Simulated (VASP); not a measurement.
# Ge8H9 in VASP: single point with PBEsol

Aim: the single point of Ge8H9 with PBEsol.

Program: VASP 6.6.1. These are calculated values, not measurements. Logs are shortened: lines on timing, memory, paths and dates and some standing lists are left out, and cuts for length are marked.

## (1) The cell of the first run

The cell holds a wire or tube with vacuum around it, 34 atoms: a = 19.400 Å, b = 19.400 Å, c = 5.676 Å, α = 90.00°, β = 90.00°, γ = 90.00°.

## (2) Single point, PBEsol

INCAR reads:

```
SYSTEM = Ge8H9
PREC = Accurate
ENCUT = 520
EDIFF = 1E-7
ISMEAR = -1
SIGMA = 0.05
LREAL = Auto
LASPH = .TRUE.
NELM = 60
ALGO = Normal
ISIF = 2
LWAVE = .FALSE.
LCHARG = .TRUE.
GGA = PS
LVHAR = .TRUE.
NBANDS = 144
KPAR = 2
```

KPOINTS reads:

```
Automatic mesh
0
G
  1 1 6
  0 0 0
```

POSCAR reads:

```
Ge8H9
1.0
   19.4000000000      0.0000000000      0.0000000000
    0.0000000000     19.4000000000      0.0000000000
    0.0000000000      0.0000000000      5.6755920000
Ge H
16 18
Direct
    0.5362170000      0.4636980000      0.1201430000
    0.3201650000      0.5411510000      0.3943600000
    0.6077920000      0.5363090000      0.3719200000
    0.3855100000      0.3205980000      0.1424640000
    0.3915390000      0.6083200000      0.1293940000
    0.6793550000      0.6142500000      0.1420270000
    0.4635820000      0.3921480000      0.3718810000
    0.4587800000      0.6797360000      0.3940110000
    0.3917990000      0.4637730000      0.6258690000
    0.6794340000      0.4589820000      0.6036720000
    0.4634350000      0.5364100000      0.8773930000
    0.5408090000      0.3204170000      0.6036470000
    0.5360500000      0.6080460000      0.6257650000
    0.3202790000      0.3858250000      0.8559080000
    0.6081160000      0.3917040000      0.8684850000
    0.6141470000      0.6794900000      0.8554430000
    0.2633320000      0.5012050000      0.2617400000
    0.2844010000      0.5917060000      0.5659820000
    0.3355730000      0.2837680000      0.3130740000
    0.4271980000      0.2642950000      0.0138460000
    0.3454630000      0.6543540000      0.9712650000
    0.7355970000      0.5723550000      0.0138970000
    0.7163260000      0.6642050000      0.3122100000
    0.4082880000      0.7157960000      0.5650810000
    0.4988860000      0.7363330000      0.2607680000
    0.7153410000      0.4085120000      0.4321490000
    0.7361800000      0.4990370000      0.7363430000
    0.5912750000      0.2844330000      0.4322860000
    0.5006700000      0.2637730000      0.7365410000
    0.2832230000      0.3359330000      0.6857250000
    0.2641570000      0.4277930000      0.9843690000
    0.6542540000      0.3456020000      0.0262060000
    0.5724150000      0.7356970000      0.9844090000
    0.6640540000      0.7164610000      0.6850860000
```

Potentials or basis: VASP PAW PBE potentials, release 64 (Ge_d, H).

Started as:

```console
cat potpaw_PBE.64/Ge_d/POTCAR potpaw_PBE.64/H/POTCAR > POTCAR
mpirun -np 4 vasp_std > vasp.out
```

OUTCAR:

```text
SYSTEM = Ge8H9
   PREC = Accurate
   ENCUT = 520
   EDIFF = 1E-7
   ISMEAR = -1
   LREAL = Auto
   LASPH = .TRUE.
   NELM = 60
   ISIF = 2
   GGA = PS

 ion  position               nearest neighbor table
   1  0.536  0.464  0.120-  11 2.43  15 2.44   7 2.44   3 2.44
   2  0.320  0.541  0.394-  17 1.54  18 1.55   5 2.42   9 2.43
   3  0.608  0.536  0.372-  10 2.43   6 2.43  13 2.44   1 2.44
   4  0.386  0.321  0.142-  20 1.54  19 1.54  14 2.42   7 2.43
   5  0.392  0.608  0.129-  21 1.55   8 2.42   2 2.42  11 2.44
   6  0.679  0.614  0.142-  22 1.54  23 1.54  16 2.42   3 2.43
[... 8 lines left out ...]
  15  0.608  0.392  0.868-  32 1.55  10 2.42  12 2.42   1 2.44
  16  0.614  0.679  0.855-  33 1.54  34 1.54   6 2.42  13 2.43
  17  0.263  0.501  0.262-   2 1.54
  18  0.284  0.592  0.566-   2 1.55
  19  0.336  0.284  0.313-   4 1.54
  20  0.427  0.264  0.014-   4 1.54
  21  0.345  0.654  0.971-   5 1.55
  22  0.736  0.572  0.014-   6 1.54
[... 10 lines left out ...]
  33  0.572  0.736  0.984-  16 1.54
  34  0.664  0.716  0.685-  16 1.54

  LATTYP: Found a simple tetragonal cell.
 ALAT       =    19.4000000000
 C/A-ratio  =     0.2925562887

  Lattice vectors:

 A1 = (  19.4000000000,   0.0000000000,   0.0000000000)
 A2 = (   0.0000000000,  19.4000000000,   0.0000000000)
 A3 = (   0.0000000000,   0.0000000000,   5.6755920000)

Analysis of symmetry for initial positions (statically):
=====================================================================
 Subroutine PRICEL returns:
 Original cell was already a primitive cell.

 Routine SETGRP: Setting up the symmetry group for a
 simple tetragonal supercell.

 Subroutine GETGRP returns: Found  1 space group operations
 (whereof  1 operations were pure point group operations)
 out of a pool of 16 trial point group operations.

The static configuration has the point symmetry C_1 .

Analysis of symmetry for dynamics (positions and initial velocities):
=====================================================================
 Subroutine PRICEL returns:
 Original cell was already a primitive cell.

 Routine SETGRP: Setting up the symmetry group for a
 simple tetragonal supercell.

 Subroutine GETGRP returns: Found  1 space group operations
 (whereof  1 operations were pure point group operations)
 out of a pool of 16 trial point group operations.

The dynamic configuration has the point symmetry C_1 .

 Subroutine INISYM returns: Found  1 space group operations
 (whereof  1 operations are pure point group operations),
 and found     1 'primitive' translations

----------------------------------------------------------------------------------------

                                     Primitive cell

  volume of cell :    2136.0658

  direct lattice vectors                    reciprocal lattice vectors
    19.400000000  0.000000000  0.000000000     0.051546392  0.000000000  0.000000000
     0.000000000 19.400000000  0.000000000     0.000000000  0.051546392  0.000000000
     0.000000000  0.000000000  5.675592000     0.000000000  0.000000000  0.176193074

  length of vectors
    19.400000000 19.400000000  5.675592000     0.051546392  0.051546392  0.176193074

  position of ions in fractional coordinates (direct lattice)
     0.536217000  0.463698000  0.120143000
     0.320165000  0.541151000  0.394360000
     0.607792000  0.536309000  0.371920000
     0.385510000  0.320598000  0.142464000
     0.391539000  0.608320000  0.129394000
     0.679355000  0.614250000  0.142027000
[... 26 lines left out ...]
     0.572415000  0.735697000  0.984409000
     0.664054000  0.716461000  0.685086000

  ion indices of the primitive-cell ions
   primitive index   ion index
                 1           1
                 2           2
                 3           3
                 4           4
                 5           5
                 6           6
[... 26 lines left out ...]
                33          33
                34          34

----------------------------------------------------------------------------------------

 KPOINTS: Automatic mesh

Automatic generation of k-mesh.
 Grid dimensions read from file:
 generate k-points for:    1    1    6

 Generating k-lattice:

  Cartesian coordinates                     Fractional coordinates (reciprocal lattice)
     0.051546392  0.000000000  0.000000000     1.000000000  0.000000000  0.000000000
     0.000000000  0.051546392  0.000000000     0.000000000  1.000000000  0.000000000
     0.000000000  0.000000000  0.029365512     0.000000000  0.000000000  0.166666667

  Length of vectors
     0.051546392  0.051546392  0.029365512

  Shift w.r.t. Gamma in fractional coordinates (k-lattice)
     0.000000000  0.000000000  0.000000000

 Subroutine IBZKPT returns following result:
 ===========================================

 Found      4 irreducible k-points:

 Following reciprocal coordinates:
            Coordinates               Weight
  0.000000  0.000000  0.000000      1.000000
  0.000000  0.000000  0.166667      2.000000
  0.000000  0.000000  0.333333      2.000000
  0.000000  0.000000  0.500000      1.000000
   k-points           NKPTS =      4   k-points in BZ     NKDIM =      4   number of bands    NBANDS=    144
   number of dos      NEDOS =    301   number of ions     NIONS =     34
   total plane-waves  NPLWV = 870912
   dimension x,y,z NGX =   144 NGY =  144 NGZ =   42
   dimension x,y,z NGXF=   288 NGYF=  288 NGZF=   84
   ions per type =              16  18
   NGX,Y,Z   is equivalent  to a cutoff of  12.34, 12.34, 12.30 a.u.
   NGXF,Y,Z  is equivalent  to a cutoff of  24.68, 24.68, 24.60 a.u.
 SYSTEM =  Ge8H9
   PREC   = accura    normal or accurate (medium, high low for compatibility)
   ISTART =      0    job   : 0-new  1-cont  2-samecut
   ICHARG =      2    charge: 1-file 2-atom 10-const
   ISPIN  =      1    spin polarized calculation?
   LNONCOLLINEAR =      F non collinear calculations
   LSORBIT =      F    spin-orbit coupling
   LASPH  =      T    aspherical Exc in radial PAW
   ENCUT  =  520.0 eV  38.22 Ry    6.18 a.u.  36.07 36.07 10.55*2*pi/ulx,y,z
   NELM   =     60;   NELMIN=  2; NELMDL= -5     # of ELM steps
   EDIFF  = 0.1E-06   stopping-criterion for ELM
   LREAL  =      T    real-space projection
   EDIFFG = 0.1E-05   stopping-criterion for IOM
   NSW    =      0    number of steps for IOM
   IBRION =     -1    ionic relax: 0-MD 1-quasi-New 2-CG
   NFREE  =      0    steps in history (QN), initial steepest desc. (CG)
   ISIF   =      2    stress and relaxation
   ISYM   =      2    0-nonsym 1-usesym 2-fastsym
   POTIM  = 0.5000    time-step for ionic-motion
   TEBEG  =    0.0;   TEEND  =   0.0 temperature during run
   PSTRESS=    0.0 pullay stress
   NELECT =     242.0000    total number of electrons
   NUPDOWN=      -1.0000    fix difference up-down
   EMIN   =  10.00;   EMAX   =-10.00  energy-range for DOS
   EFERMI =   0.00;   METHOD = LEGACY
   ISMEAR =    -1;   SIGMA  =   0.05  broadening in eV -4-tet -1-fermi 0-gaus
   EFERMI_NEDOS =   21; number of points for ismear=-14 and -15
   IALGO  =     38    algorithm
   IMIX   =      4    mixing-type and parameters
     AMIX     =   0.40;   BMIX     =  1.00
     AMIX_MAG =   1.60;   BMIX_MAG =  1.00
  volume/ion in A,a.u.               =      62.83       423.97
  Fermi-wavevector in a.u.,A,eV,Ry     =   0.792152  1.496950  8.537717  0.627504
  Thomas-Fermi vector in A             =   1.897833
   LORBIT       =      0    0 simple, 1 ext, 2 COOP (PROOUT), +10 PAW based schemes
   GGA     = PS    functional components
   LHFCALC =     F    Hartree Fock is set to
   AEXX    =    0.0000 exact exchange contribution
   IVDW    =     0    specifies the selected vdW correction
   LEPSILON=     F    determine dielectric tensor
   LRPA    =     F    only Hartree local field effects (RPA)
 non-spin polarized calculation
  energy-cutoff  :      520.00
  volume of cell :     2136.07
 maximum number of plane-waves:     57621
   NGX = 73   NGY = 73   NGZ = 21

 number of electron     241.9999955 magnetization

 Free energy of the ion-electron system (eV)
  ---------------------------------------------------
  ext. energy  EPLUGINS =         0.00000000
  ---------------------------------------------------
  free energy    TOTEN  =      -133.86903436 eV

  energy without entropy =     -133.86903436  energy(sigma->0) =     -133.86903436

 E-fermi :  -2.7144     XC(G=0):  -2.6957

 val. band max:       -3.9240884031   @ k =   0.0000   0.0000   0.0000
 cond. band min:      -0.8918326739   @ k =   0.0000   0.0000   0.3333
 fundamental gap:      3.0322557292
 Fermi energy:        -2.7143771930

 k-point     1 :       0.0000    0.0000    0.0000
  band No.  band energies     occupation
      1     -27.2622      2.00000
      2     -27.2562      2.00000
      3     -27.2421      2.00000
      4     -27.2394      2.00000
      5     -27.2389      2.00000
      6     -27.2270      2.00000
[... 125 lines left out ...]
    132       0.3262      0.00000
    133       0.4780      0.00000

 k-point     2 :       0.0000    0.0000    0.1667
  band No.  band energies     occupation
      1     -27.2619      2.00000
      2     -27.2551      2.00000
      3     -27.2425      2.00000
      4     -27.2421      2.00000
      5     -27.2369      2.00000
      6     -27.2238      2.00000
[... 125 lines left out ...]
    132       0.4752      0.00000
    133       0.5485      0.00000

 k-point     3 :       0.0000    0.0000    0.3333
  band No.  band energies     occupation
      1     -27.2614      2.00000
      2     -27.2527      2.00000
      3     -27.2453      2.00000
      4     -27.2422      2.00000
      5     -27.2326      2.00000
      6     -27.2209      2.00000
[... 125 lines left out ...]
    132       0.6148      0.00000
    133       0.6805      0.00000

 k-point     4 :       0.0000    0.0000    0.5000
  band No.  band energies     occupation
      1     -27.2612      2.00000
      2     -27.2514      2.00000
      3     -27.2465      2.00000
      4     -27.2418      2.00000
      5     -27.2287      2.00000
      6     -27.2235      2.00000
[... 125 lines left out ...]
    132       0.8628      0.00000
    133       0.9673      0.00000
 [bands above 133 left out]

------------------------ aborting loop because EDIFF is reached ----------------------------------------

  FORCE on cell =-STRESS in cart. coord.  units (eV):
  Direction    XX          YY          ZZ          XY          YZ          ZX
  --------------------------------------------------------------------------------------
  -------------------------------------------------------------------------------------
  Total       -0.7214548     -0.7121928      0.1183579      0.0998377      0.0762469     -0.0679072
  in kB       -0.5411344     -0.5341873      0.0887755      0.0748843      0.0571898     -0.0509344
  external PRESSURE =      -0.3288487 kB  Pullay stress =       0.0000000 kB

 VOLUME and BASIS-vectors are now :
 -----------------------------------------------------------------------------
  energy-cutoff  :      520.00
  volume of cell :     2136.07
      direct lattice vectors                 reciprocal lattice vectors
    19.400000000  0.000000000  0.000000000     0.051546392  0.000000000  0.000000000
     0.000000000 19.400000000  0.000000000     0.000000000  0.051546392  0.000000000
     0.000000000  0.000000000  5.675592000     0.000000000  0.000000000  0.176193074

 POSITION                                       TOTAL-FORCE (eV/Angst)
 -----------------------------------------------------------------------------------
     10.40261      8.99574      0.68188         0.011213     -0.011499      0.005897
      6.21120     10.49833      2.23823        -0.051953     -0.016615     -0.004252
     11.79116     10.40439      2.11087         0.009570      0.006686      0.004504
      7.47889      6.21960      0.80857         0.020837     -0.046883      0.009307
      7.59586     11.80141      0.73439        -0.003844      0.003039     -0.001716
     13.17949     11.91645      0.80609         0.049942     -0.022774      0.011240
[... 26 lines left out ...]
     11.10485     14.27252      5.58710         0.020334     -0.022059     -0.017611
     12.88265     13.89934      3.88827        -0.013772     -0.031624      0.012351
 -----------------------------------------------------------------------------------
    total drift:                                0.002824     -0.002912     -0.004073

  FREE ENERGIE OF THE ION-ELECTRON SYSTEM (eV)
  ---------------------------------------------------
  free  energy   TOTEN  =      -133.8690343599 eV

  energy  without entropy=     -133.8690343599  energy(sigma->0) =     -133.86903436
```

Run time: 20 min. Hardware: 4 MPI ranks of Intel Xeon Platinum 8259CL at 2.50GHz (Skylake/Cascade Lake), shared host; peak memory 1.1 GiB.

What came out:

| Item | Value |
| --- | --- |
| Free energy | -133.8690 eV |
| Largest force | 0.056 eV/Å |
| Band gap on the k mesh | 3.03 eV (least direct gap 3.12 eV) |

Forces in eV/Å, atoms in the order of the input:
```
Ge   0.011 -0.011  0.006
Ge  -0.052 -0.017 -0.004
Ge   0.010  0.007  0.005
Ge   0.021 -0.047  0.009
Ge  -0.004  0.003 -0.002
Ge   0.050 -0.023  0.011
Ge  -0.007 -0.015  0.004
Ge   0.018  0.051 -0.009
Ge  -0.008 -0.005 -0.003
Ge   0.052  0.018  0.004
Ge  -0.010  0.012 -0.003
Ge  -0.017 -0.051  0.006
Ge   0.006  0.009 -0.002
Ge  -0.046  0.024 -0.013
Ge   0.004 -0.003 -0.003
Ge  -0.022  0.049 -0.010
H    0.029  0.020  0.029
H    0.020 -0.026 -0.013
H    0.013  0.031 -0.012
H   -0.020  0.022  0.017
H    0.009 -0.009  0.021
H   -0.023  0.021  0.014
H   -0.032 -0.013 -0.011
H    0.025 -0.021 -0.011
H   -0.020 -0.029  0.030
H   -0.020  0.024  0.012
H   -0.030 -0.020 -0.028
H   -0.025  0.020  0.013
H    0.020  0.029 -0.029
H    0.031  0.014  0.012
H    0.021 -0.021 -0.015
H   -0.012  0.012 -0.020
H    0.020 -0.022 -0.018
H   -0.014 -0.032  0.012
```

Caveat: the PAW data sets were made with another functional, which shifts forces and pressure a little.
